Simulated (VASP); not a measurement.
Runs of VASP 6.6.1 on Ba. The structure is that of space group P6/mmm (No. 191), or close to it. The cells are those of the table. This isn't the form of Ba at room conditions, which is bcc.

```tsv
cell	gap on the mesh (eV)	pressure (GPa)
a = 6.777, b = 6.777, c = 4.166 Å, angles 90.0, 90.0, 120.0°, 2 atoms	none	-0.2
a = 6.584, b = 6.584, c = 4.415 Å, angles 90.0, 90.0, 120.0°, 2 atoms	none	-0.2
a = 7.092, b = 7.092, c = 3.804 Å, angles 90.0, 90.0, 120.0°, 2 atoms	none	-0.1
a = 6.883, b = 6.883, c = 4.039 Å, angles 90.0, 90.0, 120.0°, 2 atoms	none	-0.2
a = 7.386, b = 7.386, c = 3.508 Å, angles 90.0, 90.0, 120.0°, 2 atoms	none	(a)
```

Alike in all rows: task single point; level PBEsol; potentials or basis VASP PAW PBE potentials, release 64 (Ba_sv); no spin polarisation; k mesh 9 × 9 × 14; cutoff (eV) 520; smearing gaussian 0.15 eV.

Task: Fill in the values left out.

Result: (a) 0.3.

Caveats: the PAW data sets were made with another functional, which shifts forces and pressure a little; spin-orbit coupling is left out, which moves the levels of the heavy elements.

A k mesh can miss the band edges, and the runs leave out spin-orbit coupling on Ba.

A gap of «none» marks levels without a gap at the run's occupations.

Time and hardware: 5 timed runs behind this (PBEsol single point; inputs of 2 atoms) took 5.8 to 10 min of wall time each (median 6.4 min), on one MPI rank of virtual AMD Turin. Launch command: `mpirun -np 1 vasp_std > vasp.out`. The hosts were shared, so the times are rough.
